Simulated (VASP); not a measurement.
# PbO (P4/nmm) in VASP: notebook

The runs below take PbO through relaxation of cell and atoms, single point, with r2SCAN+rVV10, LDA, HSE06, PBE0.

Program: VASP 6.6.1. These are calculated values, not measurements. Logs are shortened: lines on timing, memory, paths and dates and some standing lists are left out, and cuts for length are marked.

### 1 The cell of the first run

The structure is tetragonal, space group P4/nmm (No. 129). Conventional cell: a = 4.034 Å, b = 4.034 Å, c = 4.994 Å, α = 90.00°, β = 90.00°, γ = 90.00°. Within 3.1 Å of Pb (site symmetry 4mm) lie 4 O at 2.34 Å. Within 3.1 Å of O (site symmetry -4m2) lie 4 Pb at 2.34 Å and 4 O at 2.85 Å.

### 2 Relaxation of cell and atoms, r2SCAN+rVV10

POSCAR

```
PbO
1.0
    4.0343675461      0.0000000000      0.0000000000
    0.0000000000      4.0343675461      0.0000000000
    0.0000000000      0.0000000000      4.9938698690
Pb O
2 2
Direct
    0.0000000000      0.5000000000      0.2377173507
    0.5000000000      0.0000000000      0.7622826493
    0.0000000000      0.0000000000      0.0000000000
    0.5000000000      0.5000000000      0.0000000000
```

INCAR.step1

```
PREC     = Accurate       # precision mode
ENCUT    = 600            # plane-wave cutoff, eV
ISMEAR   = -1             # smearing method
SIGMA    = 0.02           # smearing width, eV
LREAL    = False          # projectors in reciprocal space
LASPH    = True           # aspherical terms in the spheres
NELM     = 80             # most SCF steps
GGA      = PE             # functional
ALGO     = Normal         # electronic algorithm
EDIFF    = 1E-4           # SCF threshold, eV
LWAVE    = True           # write WAVECAR
LCHARG   = False          # write CHGCAR
```

INCAR.step2

```
PREC     = Accurate       # precision mode
ENCUT    = 600            # plane-wave cutoff, eV
EDIFF    = 1E-7           # SCF threshold, eV
ISMEAR   = -1             # smearing method
SIGMA    = 0.02           # smearing width, eV
LREAL    = False          # projectors in reciprocal space
LASPH    = True           # aspherical terms in the spheres
NELM     = 80             # most SCF steps
ALGO     = Normal         # electronic algorithm
ISIF     = 3              # what is computed and relaxed
LWAVE    = False          # write WAVECAR
LCHARG   = False          # write CHGCAR
METAGGA  = R2SCAN         # meta-GGA
LMIXTAU  = True         
LUSE_VDW = True         
IVDW_NL  = 2            
BPARAM   = 11.95        
CPARAM   = 0.0093       
IBRION   = 2              # ionic algorithm
NSW      = 80             # ionic steps
EDIFFG   = -0.005         # ionic threshold
ISTART   = 1
```

KPOINTS

```
Automatic mesh
0
Gamma
  6 6 6
```

Potentials or basis: VASP PAW PBE potentials, release 64 (Pb_d, O).

Run with:

```
$ cat potpaw_PBE.64/Pb_d/POTCAR potpaw_PBE.64/O/POTCAR > POTCAR
$ cp INCAR.step1 INCAR
$ mpirun -np 1 vasp_std > vasp.out
$ cp INCAR.step2 INCAR
$ mpirun -np 1 vasp_std > vasp.out
```

OUTCAR:

```text
PREC = Accurate
   ENCUT = 600
   EDIFF = 1E-7
   ISMEAR = -1
   LREAL = False
   LASPH = True
   NELM = 80
   ISIF = 3
   METAGGA = R2SCAN
   IVDW_NL = 2
   BPARAM = 11.95
   IBRION = 2
   NSW = 80
   EDIFFG = -0.005
   ISTART = 1

 ion  position               nearest neighbor table
   1  0.000  0.500  0.238-   3 2.34   4 2.34   3 2.34   4 2.34   2 3.71   2 3.71   2 3.71   2 3.71
                             2 3.87   2 3.87   2 3.87   2 3.87
   2  0.500  0.000  0.762-   3 2.34   4 2.34   4 2.34   3 2.34   1 3.71   1 3.71   1 3.71   1 3.71
                             1 3.87   1 3.87   1 3.87   1 3.87
   3  0.000  0.000  0.000-   1 2.34   2 2.34   1 2.34   2 2.34
   4  0.500  0.500  0.000-   1 2.34   2 2.34   2 2.34   1 2.34

  LATTYP: Found a simple tetragonal cell.
 ALAT       =     4.0343675461
 C/A-ratio  =     1.2378321538

  Lattice vectors:

 A1 = (   4.0343675461,   0.0000000000,   0.0000000000)
 A2 = (   0.0000000000,   4.0343675461,   0.0000000000)
 A3 = (   0.0000000000,   0.0000000000,   4.9938698690)

Analysis of symmetry for initial positions (statically):
=====================================================================
 Subroutine PRICEL returns:
 Original cell was already a primitive cell.

 Routine SETGRP: Setting up the symmetry group for a
 simple tetragonal supercell.

 Subroutine GETGRP returns: Found 16 space group operations
 (whereof  8 operations were pure point group operations)
 out of a pool of 16 trial point group operations.

The static configuration has the point symmetry D_2d.
 The point group associated with its full space group is D_4h.

Analysis of symmetry for dynamics (positions and initial velocities):
=====================================================================
 Subroutine PRICEL returns:
 Original cell was already a primitive cell.

 Routine SETGRP: Setting up the symmetry group for a
 simple tetragonal supercell.

 Subroutine GETGRP returns: Found 16 space group operations
 (whereof  8 operations were pure point group operations)
 out of a pool of 16 trial point group operations.

The dynamic configuration has the point symmetry D_2d.
 The point group associated with its full space group is D_4h.

 Subroutine INISYM returns: Found 16 space group operations
 (whereof  8 operations are pure point group operations),
 and found     1 'primitive' translations

----------------------------------------------------------------------------------------

                                     Primitive cell

  volume of cell :      81.2808

  direct lattice vectors                    reciprocal lattice vectors
     4.034367546  0.000000000  0.000000000     0.247870326  0.000000000  0.000000000
     0.000000000  4.034367546  0.000000000     0.000000000  0.247870326  0.000000000
     0.000000000  0.000000000  4.993869869     0.000000000  0.000000000  0.200245506

  length of vectors
     4.034367546  4.034367546  4.993869869     0.247870326  0.247870326  0.200245506

  position of ions in fractional coordinates (direct lattice)
     0.000000000  0.500000000  0.237717351
     0.500000000  0.000000000  0.762282649
     0.000000000  0.000000000  0.000000000
     0.500000000  0.500000000  0.000000000

  ion indices of the primitive-cell ions
   primitive index   ion index
                 1           1
                 2           2
                 3           3
                 4           4

----------------------------------------------------------------------------------------

 KPOINTS: Automatic mesh

Automatic generation of k-mesh.
 Grid dimensions read from file:
 generate k-points for:    6    6    6

 Generating k-lattice:

  Cartesian coordinates                     Fractional coordinates (reciprocal lattice)
     0.041311721  0.000000000  0.000000000     0.166666667  0.000000000  0.000000000
     0.000000000  0.041311721  0.000000000     0.000000000  0.166666667  0.000000000
     0.000000000  0.000000000  0.033374251     0.000000000  0.000000000  0.166666667

  Length of vectors
     0.041311721  0.041311721  0.033374251

  Shift w.r.t. Gamma in fractional coordinates (k-lattice)
     0.000000000  0.000000000  0.000000000

 Subroutine IBZKPT returns following result:
 ===========================================

 Found     40 irreducible k-points:

 Following reciprocal coordinates:
            Coordinates               Weight
  0.000000  0.000000  0.000000      1.000000
  0.166667  0.000000  0.000000      4.000000
  0.333333  0.000000  0.000000      4.000000
  0.500000  0.000000  0.000000      2.000000
  0.166667  0.166667  0.000000      4.000000
  0.333333  0.166667  0.000000      8.000000
[... 16 lines left out ...]
  0.333333  0.000000  0.333333      8.000000
  0.500000  0.000000  0.333333      4.000000
 [... further k-points ...]
   k-points           NKPTS =     40   k-points in BZ     NKDIM =     40   number of bands    NBANDS=     24
   number of dos      NEDOS =    301   number of ions     NIONS =      4
   total plane-waves  NPLWV =  40960
   dimension x,y,z NGX =    32 NGY =   32 NGZ =   40
   dimension x,y,z NGXF=    64 NGYF=   64 NGZF=   80
   ions per type =               2   2
   NGX,Y,Z   is equivalent  to a cutoff of  13.19, 13.19, 13.32 a.u.
   NGXF,Y,Z  is equivalent  to a cutoff of  26.37, 26.37, 26.63 a.u.
 SYSTEM =  unknown system
   PREC   = accura    normal or accurate (medium, high low for compatibility)
   ISTART =      1    job   : 0-new  1-cont  2-samecut
   ICHARG =      0    charge: 1-file 2-atom 10-const
   ISPIN  =      1    spin polarized calculation?
   LNONCOLLINEAR =      F non collinear calculations
   LSORBIT =      F    spin-orbit coupling
   LASPH  =      T    aspherical Exc in radial PAW
   ENCUT  =  600.0 eV  44.10 Ry    6.64 a.u.   8.06  8.06  9.97*2*pi/ulx,y,z
   NELM   =     80;   NELMIN=  2; NELMDL=  0     # of ELM steps
   EDIFF  = 0.1E-06   stopping-criterion for ELM
   LREAL  =      F    real-space projection
   EDIFFG = -.5E-02   stopping-criterion for IOM
   NSW    =     80    number of steps for IOM
   IBRION =      2    ionic relax: 0-MD 1-quasi-New 2-CG
   NFREE  =      1    steps in history (QN), initial steepest desc. (CG)
   ISIF   =      3    stress and relaxation
   ISYM   =      2    0-nonsym 1-usesym 2-fastsym
   POTIM  = 0.5000    time-step for ionic-motion
   TEBEG  =    0.0;   TEEND  =   0.0 temperature during run
   PSTRESS=    0.0 pullay stress
   NELECT =      40.0000    total number of electrons
   NUPDOWN=      -1.0000    fix difference up-down
   EMIN   =  10.00;   EMAX   =-10.00  energy-range for DOS
   EFERMI =   0.00;   METHOD = LEGACY
   ISMEAR =    -1;   SIGMA  =   0.02  broadening in eV -4-tet -1-fermi 0-gaus
   EFERMI_NEDOS =   21; number of points for ismear=-14 and -15
   IALGO  =     38    algorithm
   IMIX   =      4    mixing-type and parameters
     AMIX     =   0.40;   BMIX     =  1.00
     AMIX_MAG =   1.60;   BMIX_MAG =  1.00
  volume/ion in A,a.u.               =      20.32       137.13
  Fermi-wavevector in a.u.,A,eV,Ry     =   1.292505  2.442480 22.729461  1.670568
  Thomas-Fermi vector in A             =   2.424208
   LORBIT       =      0    0 simple, 1 ext, 2 COOP (PROOUT), +10 PAW based schemes
   METAGGA = R2SCAN    functional components
   LHFCALC =     F    Hartree Fock is set to
   AEXX    =    0.0000 exact exchange contribution
   IVDW_NL    =     2    kernel type
   BPARAM     =11.9500
   IVDW    =     0    specifies the selected vdW correction
   LEPSILON=     F    determine dielectric tensor
   LRPA    =     F    only Hartree local field effects (RPA)
 conjugate gradient relaxation of ions
 non-spin polarized calculation
  energy-cutoff  :      600.00
  volume of cell :       81.28
 maximum number of plane-waves:      2752
   NGX = 17   NGY = 17   NGZ = 19

--------------------------------------- Ionic step        1  -------------------------------------------

 number of electron      40.0000013 magnetization

 Free energy of the ion-electron system (eV)
  ---------------------------------------------------
  ext. energy  EPLUGINS =         0.00000000
  ---------------------------------------------------
  free energy    TOTEN  =      -128.36585288 eV

  energy without entropy =     -128.36585288  energy(sigma->0) =     -128.36585288

------------------------ aborting loop because EDIFF is reached ----------------------------------------

  FORCE on cell =-STRESS in cart. coord.  units (eV):
  Direction    XX          YY          ZZ          XY          YZ          ZX
  --------------------------------------------------------------------------------------
  -------------------------------------------------------------------------------------
  Total       -1.1534750     -1.1534750     -0.7517431      0.0000000      0.0000000      0.0000000
  in kB      -22.7368669    -22.7368669    -14.8180783      0.0000000      0.0000000      0.0000000
  external PRESSURE =     -20.0972707 kB  Pullay stress =       0.0000000 kB
[... 175 lines left out ...]
  energy  without entropy=     -128.3789711393  energy(sigma->0) =     -128.37897114

--------------------------------------- Ionic step        6  -------------------------------------------

 number of electron      40.0000003 magnetization

 Free energy of the ion-electron system (eV)
  ---------------------------------------------------
  ext. energy  EPLUGINS =         0.00000000
  ---------------------------------------------------
  free energy    TOTEN  =      -128.37897650 eV

  energy without entropy =     -128.37897650  energy(sigma->0) =     -128.37897650

 E-fermi :   5.2640     XC(G=0): -10.5373

 val. band max:        4.8690592265   @ k =   0.0000   0.0000   0.0000
 cond. band min:       6.3500703576   @ k =   0.5000   0.5000   0.0000
 fundamental gap:      1.4810111312
 Fermi energy:         5.2640148788

 k-point     1 :       0.0000    0.0000    0.0000
  band No.  band energies     occupation
      1     -14.5254      2.00000
      2     -13.9049      2.00000
      3     -11.6378      2.00000
      4     -11.6378      2.00000
      5     -11.5694      2.00000
      6     -11.5590      2.00000
[... 637 lines left out ...]
     23      11.6801      0.00000
     24      11.6801      0.00000

 [... further k-points ...]
[... 5 lines left out ...]
  --------------------------------------------------------------------------------------
  -------------------------------------------------------------------------------------
  Total       -0.0021029     -0.0021029     -0.0011501      0.0000000      0.0000000      0.0000000
  in kB       -0.0424480     -0.0424480     -0.0232160      0.0000000      0.0000000      0.0000000
  external PRESSURE =      -0.0360373 kB  Pullay stress =       0.0000000 kB
[... 19 lines left out ...]
  FREE ENERGIE OF THE ION-ELECTRON SYSTEM (eV)
  ---------------------------------------------------
  free  energy   TOTEN  =      -128.3789764995 eV

  energy  without entropy=     -128.3789764995  energy(sigma->0) =     -128.37897650

 reached required accuracy - stopping structural energy minimisation
```

It took 19 min on 1 thread of Intel Xeon Platinum 8124M at 3.00GHz (Skylake/Cascade Lake), shared host; peak memory 0.42 GiB.

Results:

- Free energy: -128.3790 eV
- Relaxed volume: 19.84 Å³/atom
- Relaxed cell: a = 3.990 Å, b = 3.990 Å, c = 4.985 Å, α = 90.00°, β = 90.00°, γ = 90.00°
- Space group after relaxing (to 0.1 Å): P4/nmm (No. 129)
- Energy gained by relaxing: 3.3 meV/atom
- Ionic steps: 6
- Pressure after relaxing: 0.0 GPa
- Band gap on the k mesh: 1.48 eV (least direct gap 2.60 eV)

Step by step:
```
step  energy change (eV)  largest force (eV/Å)  pressure (GPa)  volume (Å³)
   1              0.0000                0.2548           -2.01        81.28
   2             -0.0005                0.4491            1.97        78.32
   3             -0.0117                0.0914           -0.08        79.76
   4             -0.0127                0.0475           -0.05        79.58
   5             -0.0131                0.0069            0.00        79.35
   6             -0.0131                0.0012            0.00        79.37
```

Final structure:
```
Pb O
1.0
     3.99038    0.00000    0.00000
     0.00000    3.99038    0.00000
     0.00000    0.00000    4.98480
Pb O
2 2
Cartesian
  0.0000 1.9952 1.1864
  1.9952 3.9904 3.7984
  0.0000 0.0000 0.0000
  1.9952 1.9952 0.0000
```

Levels at points of the mesh, in eV from the valence-band top:
```tsv
k point	band 18	band 19	band 20	band 21	band 22	band 23
(0.00, 0.00, 0.00)	-1.76	-1.76	0.00	2.80	5.92	6.00
(0.50, 0.00, 0.00)	-3.11	-1.70	-1.70	3.77	3.77	7.06
(0.50, 0.50, 0.00)	-1.71	-1.12	-1.12	1.48	1.48	5.66
(0.00, 0.00, 0.50)	-1.78	-1.78	-0.96	2.29	4.33	4.33
(0.50, 0.00, 0.50)	-3.07	-1.04	-1.04	3.40	3.40	6.72
(0.50, 0.50, 0.50)	-2.33	-1.12	-1.12	3.78	3.78	5.25
```

Caveat: the PAW data sets were made with another functional, which shifts forces and pressure a little; spin-orbit coupling is left out, which moves the levels of the heavy elements. A k mesh can miss the band edges.

### 3 Single point, LDA

This run uses another cell than the first one, of 19.81 Å³/atom.

INCAR

```
ALGO = Normal
EDIFF = 1E-6
ENCUT = 1340
GGA = CA
GGA_COMPAT = F
ISIF = 2
ISMEAR = 0
LASPH = T
LCHARG = F
LREAL = F
LWAVE = F
NBANDS = 28
NELM = 120
PREC = Accurate
SIGMA = 0.01
```

KPOINTS

```
k-points
0
Gamma
  6 6 6
```

POSCAR

```
PbO
1.0
    3.9804038992      0.0000000000      0.0000000000
    0.0000000000      3.9804038992      0.0000000000
    0.0000000000      0.0000000000      5.0009130541
Pb O
2 2
Direct
    0.0000000000      0.5000000000      0.2366325577
    0.5000000000      0.0000000000      0.7633674423
    0.0000000000      0.0000000000      0.0000000000
    0.5000000000      0.5000000000      0.0000000000
```

Potentials or basis: VASP PAW LDA potentials, release 64 (Pb_d, O_h).

Run with:

```
$ cat potpaw_LDA.64/Pb_d/POTCAR potpaw_LDA.64/O_h/POTCAR > POTCAR
$ mpirun -np 1 vasp_std > vasp.out
```

OUTCAR:

```text
EDIFF = 1E-6
   ENCUT = 1340
   GGA = CA
   ISIF = 2
   ISMEAR = 0
   LASPH = T
   LREAL = F
   NELM = 120
   PREC = Accurate

 ion  position               nearest neighbor table
   1  0.000  0.500  0.237-   3 2.32   4 2.32   3 2.32   4 2.32   2 3.68   2 3.68   2 3.68   2 3.68
                             2 3.85   2 3.85   2 3.85   2 3.85
   2  0.500  0.000  0.763-   3 2.32   4 2.32   4 2.32   3 2.32   1 3.68   1 3.68   1 3.68   1 3.68
                             1 3.85   1 3.85   1 3.85   1 3.85
[... 944 lines left out ...]

 [... further k-points ...]
[... 5 lines left out ...]
  --------------------------------------------------------------------------------------
  -------------------------------------------------------------------------------------
  Total       -1.1015432     -1.1015432     -0.8275604      0.0000000      0.0000000      0.0000000
  in kB      -22.2745281    -22.2745281    -16.7342664      0.0000000      0.0000000      0.0000000
  external PRESSURE =     -20.4277742 kB  Pullay stress =       0.0000000 kB

 VOLUME and BASIS-vectors are now :
 -----------------------------------------------------------------------------
  energy-cutoff  :     1340.00
  volume of cell :       79.23
      direct lattice vectors                 reciprocal lattice vectors
     3.980403899  0.000000000  0.000000000     0.251230786  0.000000000  0.000000000
     0.000000000  3.980403899  0.000000000     0.000000000  0.251230786  0.000000000
     0.000000000  0.000000000  5.000913054     0.000000000  0.000000000  0.199963485

 POSITION                                       TOTAL-FORCE (eV/Angst)
 -----------------------------------------------------------------------------------
      0.00000      1.99020      1.18338         0.000000      0.000000     -0.191711
      1.99020      0.00000      3.81753        -0.000000      0.000000      0.191711
      0.00000      0.00000      0.00000         0.000000      0.000000      0.000000
      1.99020      1.99020      0.00000        -0.000000      0.000000      0.000000
 -----------------------------------------------------------------------------------
    total drift:                                0.000000      0.000000      0.000000

  FREE ENERGIE OF THE ION-ELECTRON SYSTEM (eV)
  ---------------------------------------------------
  free  energy   TOTEN  =       -24.4069117200 eV

  energy  without entropy=      -24.4069117200  energy(sigma->0) =      -24.40691172
```

Wall time 2.2 min (1 thread of AMD EPYC 9R45 (Zen 5), shared host); peak memory 0.45 GiB.

What came out:

```
Free energy            : -24.4069 eV
Pressure               : -2.0 GPa
Largest force          : 0.192 eV/Å
Band gap on the k mesh : 1.18 eV (least direct gap 2.22 eV)
```

Forces on the atoms (eV/Å):
```
Pb   0.000  0.000 -0.192
Pb   0.000  0.000  0.192
O    0.000  0.000  0.000
O    0.000  0.000  0.000
```

Levels at points of the mesh, in eV from the valence-band top:
```tsv
k point	band 18	band 19	band 20	band 21	band 22	band 23
(0.00, 0.00, 0.00)	-1.68	-1.68	0.00	2.34	5.36	5.61
(0.50, 0.00, 0.00)	-3.04	-1.65	-1.65	3.36	3.36	6.50
(0.50, 0.50, 0.00)	-1.62	-1.04	-1.04	1.18	1.18	5.22
(0.00, 0.00, 0.50)	-1.71	-1.71	-0.91	1.83	3.94	3.94
(0.50, 0.00, 0.50)	-3.01	-0.96	-0.96	3.06	3.06	6.27
(0.50, 0.50, 0.50)	-2.23	-1.05	-1.05	3.45	3.45	4.71
```

Caveat: spin-orbit coupling is left out, which moves the levels of the heavy elements. A k mesh can miss the band edges.

[end of part 1 of 2]
